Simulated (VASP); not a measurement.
A run of VASP 6.6.1:

The input INCAR:

```
SYSTEM = Hf2ZrS6
  PREC = Accurate
  ENCUT = 520
  EDIFF = 1E-6
  ISMEAR = 0
  SIGMA = 0.02
  LREAL = .FALSE.
  LASPH = .TRUE.
  NELM = 100
  ALGO = Normal
  ISIF = 2
  LWAVE = .FALSE.
  LCHARG = .FALSE.
  GGA = PE
  NBANDS = 44
```

The input KPOINTS:

```
Automatic mesh
0
G
  6 6 4
  0 0 0
```

File POSCAR:

```
Hf2ZrS6
1.0
    6.3442645566      0.0000000000      0.0000000000
   -3.1721322783      5.4942942744      0.0000000000
    0.0000000000      0.0000000000      6.8054941867
Zr Hf S
1 2 6
Direct
    0.0000000000      0.0000000000      0.0000000000
    0.3333333333      0.6666666667      0.0000000000
    0.6666666667      0.3333333333      0.0000000000
    0.6643049178      0.0000000000      0.7873592474
    0.3356950822      0.3356950822      0.7873592474
    0.0000000000      0.6643049178      0.7873592474
    0.3356950822      0.0000000000      0.2126407526
    0.0000000000      0.3356950822      0.2126407526
    0.6643049178      0.6643049178      0.2126407526
```

Potentials or basis: VASP PAW PBE potentials, release 64 (Zr_sv, Hf_pv, S).

The run is started by

```console
$ cat potpaw_PBE.64/Zr_sv/POTCAR potpaw_PBE.64/Hf_pv/POTCAR potpaw_PBE.64/S/POTCAR > POTCAR
$ mpirun -np 1 vasp_std > vasp.out
```

Hardware: 1 thread of Intel(R) Xeon(R) 6975P-C (Granite Rapids), on a shared host.

Q: How long does it take, and how much memory?

A: Run time: 2.6 min on 1 thread of Intel(R) Xeon(R) 6975P-C (Granite Rapids) (shared host), peak memory 0.48 GiB. Counts: scf iterations 15, k points 24.
